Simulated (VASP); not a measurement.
# Yb (Fm-3m) in VASP: notebook

Aim: see how the results for Yb move with the level of theory and the settings. Levels: LDA, r2SCAN. Tasks: electric field gradients.

Program: VASP 6.6.1. These are calculated values, not measurements. Logs are shortened: lines on timing, memory, paths and dates and some standing lists are left out, and cuts for length are marked.

### Step 1. The cell of the first run

It takes space group Fm-3m (No. 225, cubic). The conventional cell has a = 5.223 Å, b = 5.223 Å, c = 5.223 Å, α = 90.00°, β = 90.00°, γ = 90.00°. Yb (site symmetry m-3m) has 12 Yb at 3.69 Å within 4.9 Å.

### Step 2. Electric field gradients, LDA

The input, INCAR:

```
SYSTEM = Yb
ALGO = Normal ; EDIFF = 1E-8
ENCUT = 520 ; GGA = CA
ISIF = 2 ; ISMEAR = -1
LASPH = .True. ; LCHARG = .False.
LEFG = .True. ; LREAL = .False.
LWAVE = .False. ; NBANDS = 18
NELM = 60 ; PREC = Accurate
SIGMA = 0.05
```

The input, KPOINTS:

```
k-points
0
Gamma
  13 13 13
  0 0 0
```

The input, POSCAR:

```
Yb
1.0
    0.0000000000      2.6112793414      2.6112793414
    2.6112793414      0.0000000000      2.6112793414
    2.6112793414      2.6112793414      0.0000000000
Yb
1
Direct
    0.0000000000      0.0000000000      0.0000000000
```

Potentials or basis: VASP PAW PBE potentials, release 64 (Yb).

Command:

```console
$ cat potpaw_PBE.64/Yb/POTCAR > POTCAR
$ mpirun -np 1 vasp_std > vasp.out
```

OUTCAR:

```text
SYSTEM = Yb
   EDIFF = 1E-8
   ENCUT = 520
   GGA = CA
   ISIF = 2
   ISMEAR = -1
   LASPH = .True.
   LREAL = .False.
   NELM = 60
   PREC = Accurate

 ion  position               nearest neighbor table
   1  0.000  0.000  0.000-

  LATTYP: Found a face centered cubic cell.
 ALAT       =     5.2225586828

  Lattice vectors:

 A1 = (   0.0000000000,   2.6112793414,   2.6112793414)
 A2 = (   2.6112793414,   0.0000000000,   2.6112793414)
 A3 = (   2.6112793414,   2.6112793414,   0.0000000000)

Analysis of symmetry for initial positions (statically):
=====================================================================
 Subroutine PRICEL returns:
 Original cell was already a primitive cell.

 Routine SETGRP: Setting up the symmetry group for a
 face centered cubic supercell.

 Subroutine GETGRP returns: Found 48 space group operations
 (whereof 48 operations were pure point group operations)
 out of a pool of 48 trial point group operations.

The static configuration has the point symmetry O_h .

Analysis of symmetry for dynamics (positions and initial velocities):
=====================================================================
 Subroutine PRICEL returns:
 Original cell was already a primitive cell.

 Routine SETGRP: Setting up the symmetry group for a
 face centered cubic supercell.

 Subroutine GETGRP returns: Found 48 space group operations
 (whereof 48 operations were pure point group operations)
 out of a pool of 48 trial point group operations.

The dynamic configuration has the point symmetry O_h .

 Subroutine INISYM returns: Found 48 space group operations
 (whereof 48 operations are pure point group operations),
 and found     1 'primitive' translations

----------------------------------------------------------------------------------------

                                     Primitive cell

  volume of cell :      35.6115

  direct lattice vectors                    reciprocal lattice vectors
     0.000000000  2.611279341  2.611279341    -0.191477025  0.191477025  0.191477025
     2.611279341  0.000000000  2.611279341     0.191477025 -0.191477025  0.191477025
[... 111 lines left out ...]
   IVDW    =     0    specifies the selected vdW correction
   LEPSILON=     F    determine dielectric tensor
   LRPA    =     F    only Hartree local field effects (RPA)
 non-spin polarized calculation
  energy-cutoff  :      520.00
  volume of cell :       35.61
 maximum number of plane-waves:       972
   NGX = 13   NGY = 13   NGZ = 13

 number of electron      24.0000013 magnetization

 Free energy of the ion-electron system (eV)
  ---------------------------------------------------
  ext. energy  EPLUGINS =         0.00000000
  ---------------------------------------------------
  free energy    TOTEN  =        -4.11117738 eV

  energy without entropy =       -4.09957285  energy(sigma->0) =       -4.10537511

 E-fermi :   1.3492     XC(G=0):  -9.7972

 val. band max:        1.3377685800   @ k =  -0.3077   0.3846   0.1538
 cond. band min:       1.3811751743   @ k =  -0.3846   0.3077   0.0000
 fundamental gap:      0.0434065943
 Fermi energy:         1.3492306492

 k-point     1 :       0.0000    0.0000    0.0000
  band No.  band energies     occupation
      1     -50.1007      2.00000
      2     -22.4660      2.00000
      3     -22.4660      2.00000
      4     -22.4660      2.00000
      5      -3.8400      2.00000
      6       0.8204      1.99995
[... 481 lines left out ...]
      5      -0.4882      2.00000
      6       0.8648      1.99988
[... 10 lines left out ...]
     17       7.8330      0.00000
     18       8.7525      0.00000

 [... further k-points ...]

------------------------ aborting loop because EDIFF is reached ----------------------------------------

  FORCE on cell =-STRESS in cart. coord.  units (eV):
  Direction    XX          YY          ZZ          XY          YZ          ZX
  --------------------------------------------------------------------------------------
  -------------------------------------------------------------------------------------
  Total       -0.7786929     -0.7786929     -0.7786929      0.0000000      0.0000000     -0.0000000
  in kB      -35.0337654    -35.0337654    -35.0337654      0.0000000      0.0000000     -0.0000000
  external PRESSURE =     -35.0337654 kB  Pullay stress =       0.0000000 kB

 VOLUME and BASIS-vectors are now :
 -----------------------------------------------------------------------------
  energy-cutoff  :      520.00
  volume of cell :       35.61
      direct lattice vectors                 reciprocal lattice vectors
     0.000000000  2.611279341  2.611279341    -0.191477025  0.191477025  0.191477025
     2.611279341  0.000000000  2.611279341     0.191477025 -0.191477025  0.191477025
     2.611279341  2.611279341  0.000000000     0.191477025  0.191477025 -0.191477025

 POSITION                                       TOTAL-FORCE (eV/Angst)
 -----------------------------------------------------------------------------------
      0.00000      0.00000      0.00000         0.000000     -0.000000     -0.000000
 -----------------------------------------------------------------------------------
    total drift:                               -0.000000     -0.000000     -0.000000

  FREE ENERGIE OF THE ION-ELECTRON SYSTEM (eV)
  ---------------------------------------------------
  free  energy   TOTEN  =        -4.1111773776 eV

  energy  without entropy=       -4.0995728475  energy(sigma->0) =       -4.10537511

 Electric field gradients (V/A^2)
---------------------------------------------------------------------
 ion       V_xx      V_yy      V_zz      V_xy      V_xz      V_yz
---------------------------------------------------------------------
   1      -0.000    -0.000     0.000     0.003     0.003     0.003
---------------------------------------------------------------------

 Electric field gradients after diagonalization (V/A^2)
 (convention: |V_zz| > |V_xx| > |V_yy|)
----------------------------------------------------------------------
 ion       V_xx      V_yy      V_zz     asymmetry (V_yy - V_xx)/ V_zz
----------------------------------------------------------------------
   1      -0.003    -0.003     0.006       0.000
----------------------------------------------------------------------

           NMR quadrupolar parameters

 Cq : quadrupolar parameter    Cq=e*Q*V_zz/h
 eta: asymmetry parameters     (V_yy - V_xx)/ V_zz
 Q  : nuclear electric quadrupole moment in mb (millibarn)
----------------------------------------------------------------------
 ion       Cq(MHz)       eta       Q (mb)
----------------------------------------------------------------------
   1       0.000       0.000       1.000
----------------------------------------------------------------------
```

OSZICAR:

```text
N       E                     dE             d eps       ncg     rms          rms(c)
DAV:   1     0.117407481017E+03    0.11741E+03   -0.87606E+03  3786   0.900E+03
DAV:   2     0.119941869300E+02   -0.10541E+03   -0.10205E+03  3870   0.543E+02
DAV:   3    -0.167570806758E+01   -0.13670E+02   -0.13523E+02  4464   0.119E+02
DAV:   4    -0.405411570322E+01   -0.23784E+01   -0.23688E+01  5894   0.372E+01
[... 15 lines left out ...]
DAV:  20    -0.411117787572E+01    0.23063E-05   -0.23556E-06  4686   0.581E-02    0.151E-02
DAV:  21    -0.411117757256E+01    0.30315E-06   -0.37997E-07  5848   0.166E-02    0.746E-03
DAV:  22    -0.411117744286E+01    0.12970E-06   -0.10558E-07  5344   0.110E-02    0.395E-03
DAV:  23    -0.411117738239E+01    0.60470E-07   -0.98348E-08  4546   0.106E-02    0.121E-03
DAV:  24    -0.411117737764E+01    0.47485E-08   -0.99264E-09  2374   0.337E-03
   1 F= -.41111774E+01 E0= -.41053751E+01  d E =-.116045E-01
```

It took 71 s on 1 thread of Intel Xeon Platinum 8488C (Sapphire Rapids), shared host; peak memory 0.19 GiB.

Results:

```
Free energy                             : -4.1112 eV
Pressure                                : -3.5 GPa
Largest electric field gradient by atom : under 0.05 V/Å² on every atom
```

Caveat: the cell stands under tension; the PAW data sets were made with another functional, which shifts forces and pressure a little; spin-orbit coupling is left out, which moves the levels of the heavy elements. Spin polarisation is off, so any magnetic state and its effect on volume and gap are missing.

### Step 3. Electric field gradients, r2SCAN

POSCAR is that of step 2.

The input, INCAR.step1:

```
PREC = Accurate
ENCUT = 520
ISMEAR = -1
SIGMA = 0.05
LREAL = F
LASPH = T
NELM = 80
NBANDS = 18
GGA = PE
ALGO = Normal
EDIFF = 1E-4
LWAVE = T
LCHARG = F
```

The input, INCAR.step2:

```
PREC = Accurate
ENCUT = 520
EDIFF = 1E-8
ISMEAR = -1
SIGMA = 0.05
LREAL = F
LASPH = T
NELM = 80
ALGO = Normal
ISIF = 2
LWAVE = F
LCHARG = F
METAGGA = R2SCAN
LMIXTAU = T
LEFG = T
NBANDS = 18
ISTART = 1
```

The input, KPOINTS:

```
Automatic mesh
0
Gamma
  13 13 13
```

Potentials or basis: VASP PAW PBE potentials, release 64 (Yb).

Command:

```console
$ cat potpaw_PBE.64/Yb/POTCAR > POTCAR
$ cp INCAR.step1 INCAR
$ mpirun -np 1 vasp_std > vasp.out
$ cp INCAR.step2 INCAR
$ mpirun -np 1 vasp_std > vasp.out
```

OUTCAR:

```text
PREC = Accurate
   ENCUT = 520
   EDIFF = 1E-8
   ISMEAR = -1
   LREAL = F
   LASPH = T
   NELM = 80
   ISIF = 2
   METAGGA = R2SCAN
   ISTART = 1

 ion  position               nearest neighbor table
   1  0.000  0.000  0.000-

  LATTYP: Found a face centered cubic cell.
 ALAT       =     5.2225586828

  Lattice vectors:

[... 709 lines left out ...]
      0.00000      0.00000      0.00000         0.000000      0.000000      0.000000
 -----------------------------------------------------------------------------------
    total drift:                               -0.000000     -0.000000     -0.000000

  FREE ENERGIE OF THE ION-ELECTRON SYSTEM (eV)
  ---------------------------------------------------
  free  energy   TOTEN  =       -35.5365597656 eV

  energy  without entropy=      -35.5232279839  energy(sigma->0) =      -35.52989387

 Electric field gradients (V/A^2)
---------------------------------------------------------------------
 ion       V_xx      V_yy      V_zz      V_xy      V_xz      V_yz
---------------------------------------------------------------------
   1      -0.000     0.000     0.000     0.003     0.003     0.003
---------------------------------------------------------------------

 Electric field gradients after diagonalization (V/A^2)
 (convention: |V_zz| > |V_xx| > |V_yy|)
----------------------------------------------------------------------
 ion       V_xx      V_yy      V_zz     asymmetry (V_yy - V_xx)/ V_zz
----------------------------------------------------------------------
   1      -0.003    -0.003     0.006       0.000
----------------------------------------------------------------------

           NMR quadrupolar parameters

 Cq : quadrupolar parameter    Cq=e*Q*V_zz/h
 eta: asymmetry parameters     (V_yy - V_xx)/ V_zz
 Q  : nuclear electric quadrupole moment in mb (millibarn)
----------------------------------------------------------------------
 ion       Cq(MHz)       eta       Q (mb)
----------------------------------------------------------------------
   1       0.000       0.000       1.000
----------------------------------------------------------------------
```

Wall time 6.4 min (1 thread of Intel Xeon Platinum 8488C (Sapphire Rapids), shared host); peak memory 0.22 GiB.

Results:

* Free energy: -35.5366 eV
* Pressure: -0.5 GPa
* Largest electric field gradient by atom: under 0.05 V/Å² on every atom

Levels at points of the mesh, in eV from the Fermi level:
```
           k point  band 9  band 10  band 11  band 12  band 13  band 14  band 15  band 16
(0.00, 0.00, 0.00)   -0.38    -0.32    -0.32    -0.32     3.18     3.18     3.18     5.39
```

Caveat: the PAW data sets were made with another functional, which shifts forces and pressure a little; spin-orbit coupling is left out, which moves the levels of the heavy elements. Spin polarisation is off, so any magnetic state and its effect on volume and gap are missing.
